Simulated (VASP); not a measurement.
# TiAl3 (Pm-3m) in VASP: notebook, part 2 of 2

VASP 6.6.1. Earlier steps stand in the parts before.

**3. Single point, r2SCAN (volume scaled by 1.10)**

POSCAR reads:

```
TiAl3
1.0
    4.0833607747      0.0000000000      0.0000000000
    0.0000000000      4.0833607747      0.0000000000
    0.0000000000      0.0000000000      4.0833607747
Ti Al
1 3
Direct
    0.0000000000      0.0000000000      0.0000000000
    0.5000000000      0.5000000000      0.0000000000
    0.5000000000      0.0000000000      0.5000000000
    0.0000000000      0.5000000000      0.5000000000
```

INCAR.step1 reads:

```
PREC = Accurate ; ENCUT = 520
ISMEAR = 0 ; SIGMA = 0.1
LREAL = F ; LASPH = T
NELM = 80 ; NBANDS = 18
GGA = PE ; ALGO = Normal
EDIFF = 1E-4 ; LWAVE = T
LCHARG = F
```

INCAR.step2 reads:

```
PREC = Accurate ; ENCUT = 520
EDIFF = 1E-7 ; ISMEAR = 0
SIGMA = 0.1 ; LREAL = F
LASPH = T ; NELM = 80
ALGO = Normal ; ISIF = 2
LWAVE = F ; LCHARG = T
METAGGA = R2SCAN ; LMIXTAU = T
LELF = T ; LVHAR = T
NBANDS = 18 ; ISTART = 1
```

KPOINTS reads:

```
regular mesh
0
Gamma
  10 10 10
```

Potentials or basis: VASP PAW PBE potentials, release 64 (Ti_sv, Al).

Launch:

```sh
$ cat potpaw_PBE.64/Ti_sv/POTCAR potpaw_PBE.64/Al/POTCAR > POTCAR
$ cp INCAR.step1 INCAR
$ mpirun -np 1 vasp_std > vasp.out
$ cp INCAR.step2 INCAR
$ mpirun -np 1 vasp_std > vasp.out
```

OUTCAR:

```text
PREC = Accurate
   ENCUT = 520
   EDIFF = 1E-7
   ISMEAR = 0
   LREAL = F
   LASPH = T
   NELM = 80
   ISIF = 2
   METAGGA = R2SCAN
   ISTART = 1

 ion  position               nearest neighbor table
   1  0.000  0.000  0.000-   2 2.89   3 2.89   4 2.89   3 2.89   4 2.89   2 2.89   4 2.89   4 2.89
                             2 2.89   3 2.89   3 2.89   2 2.89
   2  0.500  0.500  0.000-   1 2.89   3 2.89   4 2.89   3 2.89   4 2.89   1 2.89   3 2.89   3 2.89
                             1 2.89   4 2.89   4 2.89   1 2.89
   3  0.500  0.000  0.500-   1 2.89   2 2.89   4 2.89   1 2.89   2 2.89   2 2.89   4 2.89   2 2.89
[... 708 lines left out ...]
  --------------------------------------------------------------------------------------
  -------------------------------------------------------------------------------------
  Total       -3.9147856     -3.9147856     -3.9147856      0.0000000     -0.0000000      0.0000000
  in kB      -92.1224140    -92.1224140    -92.1224140      0.0000000     -0.0000000      0.0000000
  external PRESSURE =     -92.1224140 kB  Pullay stress =       0.0000000 kB

 VOLUME and BASIS-vectors are now :
 -----------------------------------------------------------------------------
  energy-cutoff  :      520.00
  volume of cell :       68.09
      direct lattice vectors                 reciprocal lattice vectors
     4.083360775  0.000000000  0.000000000     0.244896313  0.000000000  0.000000000
     0.000000000  4.083360775  0.000000000     0.000000000  0.244896313  0.000000000
     0.000000000  0.000000000  4.083360775     0.000000000  0.000000000  0.244896313

 POSITION                                       TOTAL-FORCE (eV/Angst)
 -----------------------------------------------------------------------------------
      0.00000      0.00000      0.00000         0.000000      0.000000      0.000000
      2.04168      2.04168      0.00000         0.000000      0.000000      0.000000
      2.04168      0.00000      2.04168         0.000000      0.000000      0.000000
      0.00000      2.04168      2.04168         0.000000      0.000000      0.000000
 -----------------------------------------------------------------------------------
    total drift:                                0.000000     -0.000000      0.000000

  FREE ENERGIE OF THE ION-ELECTRON SYSTEM (eV)
  ---------------------------------------------------
  free  energy   TOTEN  =       -34.6282890364 eV

  energy  without entropy=      -34.6168117522  energy(sigma->0) =      -34.62255039
```

OSZICAR.step1:

```text
N       E                     dE             d eps       ncg     rms          rms(c)
DAV:   1     0.117211072671E+03    0.11721E+03   -0.91356E+03  2016   0.106E+03
DAV:   2    -0.141300822500E+02   -0.13134E+03   -0.12778E+03  2060   0.277E+02
DAV:   3    -0.224069192294E+02   -0.82768E+01   -0.80955E+01  3270   0.644E+01
DAV:   4    -0.226367109500E+02   -0.22979E+00   -0.22859E+00  2470   0.956E+00
DAV:   5    -0.226452766128E+02   -0.85657E-02   -0.85619E-02  3068   0.187E+00    0.105E+01
DAV:   6    -0.218337713027E+02    0.81151E+00   -0.30756E+01  2786   0.359E+01    0.954E+00
DAV:   7    -0.205583940963E+02    0.12754E+01   -0.16191E+01  2564   0.251E+01    0.320E+00
DAV:   8    -0.205345452159E+02    0.23849E-01   -0.22330E+00  2586   0.996E+00    0.239E+00
DAV:   9    -0.204368724102E+02    0.97673E-01   -0.62023E-01  2640   0.515E+00    0.267E-01
DAV:  10    -0.204390501281E+02   -0.21777E-02   -0.17225E-02  2624   0.796E-01    0.284E-01
DAV:  11    -0.204375968271E+02    0.14533E-02   -0.78662E-03  2730   0.527E-01    0.228E-02
DAV:  12    -0.204376077422E+02   -0.10915E-04   -0.13251E-04  1744   0.752E-02
   1 F= -.20437608E+02 E0= -.20431453E+02  d E =-.123104E-01
```

Run time: 1.9 min. Hardware: 1 thread of Intel Xeon 6975P-C (Granite Rapids), shared host; peak memory 0.21 GiB.

Results:

```yaml
Free_energy: -34.6283 eV
Pressure: -9.2 GPa
```

Caveat: the PAW data sets were made with another functional, which shifts forces and pressure a little.

**4. Single point, r2SCAN**

POSCAR reads:

```
TiAl3
1.0
   -3.9556712500      3.9556712500      0.0000000000
    0.0000000000      3.9556712500     -3.9556712500
   -3.9556712500      0.0000000000     -3.9556712500
Ti Al
2 6
Direct
    0.5000000000      0.5000000000      0.5000000000
    0.0000000000      0.0000000000      0.0000000000
    0.5000000000      0.0000000000      0.0000000000
    0.0000000000      0.5000000000      0.5000000000
    0.5000000000      0.5000000000      0.0000000000
    0.0000000000      0.0000000000      0.5000000000
    0.0000000000      0.5000000000      0.0000000000
    0.5000000000      0.0000000000      0.5000000000
```

INCAR.step1 reads:

```
PREC = Accurate
ENCUT = 520
ISMEAR = 0
SIGMA = 0.1
LREAL = False
LASPH = True
NELM = 100
NBANDS = 31
GGA = PE
ALGO = Normal
EDIFF = 1E-4
LWAVE = True
LCHARG = False
```

INCAR.step2 reads:

```
PREC = Accurate
ENCUT = 520
EDIFF = 1E-7
ISMEAR = 0
SIGMA = 0.1
LREAL = False
LASPH = True
NELM = 100
ALGO = Normal
ISIF = 2
LWAVE = False
LCHARG = True
METAGGA = R2SCAN
LMIXTAU = True
LELF = True
LVHAR = True
NBANDS = 31
ISTART = 1
```

KPOINTS reads:

```
Automatic mesh
0
Gamma
  8 8 8
```

Launch:

```sh
$ cat potpaw_PBE.64/Ti_sv/POTCAR potpaw_PBE.64/Al/POTCAR > POTCAR
$ cp INCAR.step1 INCAR
$ mpirun -np 1 vasp_std > vasp.out
$ cp INCAR.step2 INCAR
$ mpirun -np 1 vasp_std > vasp.out
```

Wall time 4.3 min (1 thread of Intel Xeon 6975P-C (Granite Rapids), shared host); peak memory 0.33 GiB.

Results (log left out):

- Free energy: -69.6402 eV
- Pressure: -0.1 GPa
- Band gap on the k mesh: zero (band 21 reaches 9.80 eV, above the bottom of band 22 at 8.78 eV)

Levels at points of the mesh, in eV from the Fermi level:
| k point | band 18 | band 19 | band 20 | band 21 | band 22 | band 23 | band 24 | band 25 |
| --- | --- | --- | --- | --- | --- | --- | --- | --- |
| (0.00, 0.00, 0.00) | -3.19 | -2.37 | -2.37 | -2.37 | 0.15 | 0.15 | 0.15 | 0.24 |
| (0.50, 0.00, 0.00) | -1.97 | -1.97 | -1.97 | 0.39 | 0.39 | 1.14 | 1.14 | 1.14 |
| (0.50, 0.50, 0.00) | -1.35 | -1.35 | 0.42 | 0.65 | 0.70 | 0.70 | 0.94 | 1.10 |

Caveat: the PAW data sets were made with another functional, which shifts forces and pressure a little.

**5. The runs side by side**

```csv
cell,k mesh,gap on the mesh (eV),pressure (GPa)
"a = 4.033 Å, 4 atoms",10 × 10 × 10,none,-6.1
"a = 4.083 Å, 4 atoms",10 × 10 × 10,none,-9.2
"a = 5.594 Å, angles 60.0°, 8 atoms",8 × 8 × 8,none,-0.1
```

Alike in all rows: task single point; level r2SCAN; potentials or basis VASP PAW PBE potentials, release 64 (Ti_sv, Al); no spin polarisation; cutoff (eV) 520; smearing gaussian 0.1 eV.

Caveats: the PAW data sets were made with another functional, which shifts forces and pressure a little.

Total energies depend on the potentials used, so only differences within one code and one set of settings carry meaning.
